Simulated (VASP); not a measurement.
SbPCO: single point with PBE+D3(BJ)

The system is SbPCO, a slab with vacuum.

```
P Sb O C
1.0
     3.69614    0.00000    0.00000
    -1.84807    3.20095    0.00000
     0.00000    0.00000   20.29257
P Sb O C
1 1 1 1
Direct
  0.33333 0.66667 0.26821
  0.66667 0.33333 0.19712
  0.83333 0.00000 0.42097
  0.83333 0.00000 0.47764
```

| Quantity | Value |
| --- | --- |
| Program | VASP 6.6.1 |
| Task | single point |
| Functional | PBE |
| Dispersion | D3(BJ) |
| Potentials or basis | VASP PAW PBE potentials, release 64 (P, Sb, O, C) |
| Cutoff | 520 eV |
| k mesh | 9 × 9 × 1 |
| Occupations | gaussian, width 0.05 eV |
| Spin | no spin polarisation |

```
Largest force              : 0.727 eV/Å
Band gap on the k mesh     : 1.68 eV (least direct gap 2.21 eV)
Dispersion energy per atom : -0.148 eV
```

Forces on the atoms (eV/Å):
```
P   -0.018 -0.011  0.021
Sb  -0.001 -0.002 -0.037
O    0.022  0.016  0.727
C   -0.003 -0.003 -0.711
```

Levels at points of the mesh, in eV from the valence-band top:
```csv
k point,band 6,band 7,band 8,band 9,band 10,band 11,band 12,band 13,band 14,band 15
"(0.00, 0.00, 0.00)",-6.00,-4.09,-0.43,0.00,0.00,2.44,3.71,3.71,3.98,3.99
```

Run time: 9.4 min on 1 thread of Intel Xeon 8481C (shared host), peak memory 0.48 GiB.

Caveat: spin-orbit coupling is left out, which moves the levels of the heavy elements.
